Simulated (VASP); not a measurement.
A run of VASP 6.6.1:

File INCAR:

```
ALGO = Normal
EDIFF = 1E-8
ENCUT = 520
GGA = PE
ISIF = 2
ISMEAR = -1
LASPH = True
LCHARG = False
LEFG = True
LREAL = Auto
LWAVE = False
NBANDS = 120
NELM = 100
PREC = Accurate
SIGMA = 0.02
```

File KPOINTS:

```
k-points
0
Gamma
  3 3 3
```

POSCAR

```
SiO2
1.0
    5.2090644288     -7.5603438663      0.0000000000
    5.2090644288      7.5603438663      0.0000000000
   -2.3843139213      0.0000000000      8.6074522924
Si O
12 24
Direct
    0.0017181200      0.7984589800      0.6919509700
    0.7984589800      0.0017181200      0.6919509700
    0.2968153500      0.0911351400      0.6700178600
    0.1106626500      0.5969543300      0.8963083200
    0.6989340400      0.9016930500      0.3308233300
    0.8943554800      0.4046239300      0.1064700400
    0.9937897000      0.1983949900      0.3127471600
    0.5969543300      0.1106626500      0.8963083200
    0.1983949900      0.9937897000      0.3127471600
    0.0911351400      0.2968153500      0.6700178600
    0.4046239300      0.8943554800      0.1064700400
    0.9016930500      0.6989340400      0.3308233300
    0.9877678800      0.3119244400      0.1945972600
    0.7550140800      0.7550140800      0.2917250400
    0.5063710700      0.0085494000      0.0087008700
    0.2340267800      0.2340267800      0.6990016800
    0.1786664000      0.9349574400      0.7167248100
    0.2796573500      0.7290266200      0.9945059200
    0.0085494000      0.5063710700      0.0087008700
    0.8800000400      0.8800000400      0.7358397000
    0.0582139600      0.8188656400      0.2862484200
    0.3119244400      0.9877678800      0.1945972600
    0.9401577700      0.7000292500      0.5134869700
    0.9349574400      0.1786664000      0.7167248100
    0.8188656400      0.0582139600      0.2862484200
    0.6793961100      0.0079598800      0.8041746300
    0.3019327800      0.0478499300      0.4892632400
    0.0478499300      0.3019327800      0.4892632400
    0.5214012400      0.8532342900      0.2318309200
    0.7290266200      0.2796573500      0.9945059200
    0.1216060500      0.1216060500      0.2789899300
    0.0079598800      0.6793961100      0.8041746300
    0.8532342900      0.5214012400      0.2318309200
    0.4730292800      0.1471595700      0.7747071100
    0.1471595700      0.4730292800      0.7747071100
    0.7000292500      0.9401577700      0.5134869700
```

Potentials or basis: VASP PAW PBE potentials, release 64 (Si, O).

The run is started by

```sh
$ cat potpaw_PBE.64/Si/POTCAR potpaw_PBE.64/O/POTCAR > POTCAR
$ mpirun -np 1 vasp_std > vasp.out
```

Hardware: 1 thread of Intel(R) Xeon(R) Platinum 8559C (Emerald Rapids), on a shared host.

Task: Estimate the wall time of this run.

Result: It took 23 min on 1 thread of Intel(R) Xeon(R) Platinum 8559C (Emerald Rapids), with other jobs on the host, peak memory 0.95 GiB. Counts: scf iterations 21, k points 10.
